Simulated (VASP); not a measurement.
Rb2B6As2H2F (a cell with a defect), 13 atoms in the cell. The cell holds a defect, 13 atoms: a = 6.495 Å, b = 8.543 Å, c = 4.252 Å, α = 76.21°, β = 91.14°, γ = 71.77°. 

| Property | Result |
| --- | --- |
| Program | VASP 6.6.1 |
| Task | single point |
| Functional | PBE |
| Potentials or basis | VASP PAW PBE potentials, release 64 (Rb_sv, B, As, H, F) |
| Cutoff | 520 eV |
| k mesh | 3 × 2 × 4 |
| Occupations | fermi-dirac, width 0.05 eV |
| Spin | no spin polarisation |
| Dipole correction | no |
| Further INCAR settings | ALGO = Normal; EDIFF = 1e-06; NBANDS = 40 |

Potentials or basis: VASP PAW PBE potentials, release 64 (Rb_sv, B, As, H, F).

Run with:

```bash
$ cat potpaw_PBE.64/Rb_sv/POTCAR potpaw_PBE.64/B/POTCAR potpaw_PBE.64/As/POTCAR potpaw_PBE.64/H/POTCAR potpaw_PBE.64/F/POTCAR > POTCAR
$ mpirun -np 1 vasp_std > vasp.out
```

Hardware: 1 thread of Intel(R) Xeon(R) Processor (Emerald Rapids), with other jobs on the host.

Problem. How long does it take, and how much memory?

Solution. Run time: 2.9 min on 1 thread of Intel(R) Xeon(R) Processor (Emerald Rapids), on a shared host, peak memory 0.38 GiB. Counts: scf iterations 17, k points 14.
